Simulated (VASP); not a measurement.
Input of a VASP 6.6.1 run:

POSCAR

```
MoS2
1.0
    3.1586156190      0.0000000000      0.0000000000
   -1.5793078095      2.7354413668      0.0000000000
    0.0000000000      0.0000000000     12.3135811249
Mo S
2 4
Direct
    0.3333333333      0.6666666667      0.2500000000
    0.6666666667      0.3333333333      0.7500000000
    0.3333333333      0.6666666667      0.6229170304
    0.6666666667      0.3333333333      0.1229170304
    0.3333333333      0.6666666667      0.8770829696
    0.6666666667      0.3333333333      0.3770829696
```

The input INCAR.step1:

```
PREC = Accurate
ENCUT = 400
EDIFF = 1E-5
ISMEAR = 0
SIGMA = 0.05
LREAL = False
LASPH = True
NELM = 200
ALGO = Normal
ISIF = 2
LWAVE = True
LCHARG = False
ISPIN = 2
MAGMOM = 2 2 0 0 0 0
LORBIT = 11
LMAXMIX = 4
GGA = PE
NBANDS = 39
GGA_COMPAT = False
```

Contents of INCAR.step2:

```
PREC = Accurate
ENCUT = 400
EDIFF = 1E-6
ISMEAR = 0
SIGMA = 0.05
LREAL = False
LASPH = True
NELM = 200
ALGO = Normal
ISIF = 2
LWAVE = False
LCHARG = False
ISPIN = 2
MAGMOM = 2 2 0 0 0 0
LORBIT = 11
LMAXMIX = 4
GGA = PE
LHFCALC = True
AEXX = 0.35
PRECFOCK = Normal
ISTART = 1
NBANDS = 39
GGA_COMPAT = False
```

KPOINTS

```
Automatic mesh
0
Gamma
  4 4 1
```

Potentials or basis: VASP PAW PBE potentials, release 64 (Mo_sv, S).

Command:

```console
$ cat potpaw_PBE.64/Mo_sv/POTCAR potpaw_PBE.64/S/POTCAR > POTCAR
$ cp INCAR.step1 INCAR
$ mpirun -np 1 vasp_std > vasp.out
$ cp INCAR.step2 INCAR
$ mpirun -np 1 vasp_std > vasp.out
```

(1) What does it give for the band gap on the k mesh?

(2) Predict the net moment.

(3) Estimate the pressure.

Answers

(1) 3.09 eV (least direct gap 4.25 eV).

(2) 0.00 μB per cell.

(3) -4.9 GPa.

Caveat: the k points lie up to 0.57 Å⁻¹ apart; the PAW data sets were made with another functional, which shifts forces and pressure a little.

The VASP run behind this (6 atoms in its input) took 33 min (wall time) on one MPI rank of AMD EPYC 7R13. The host was shared with other jobs, which can slow a run.
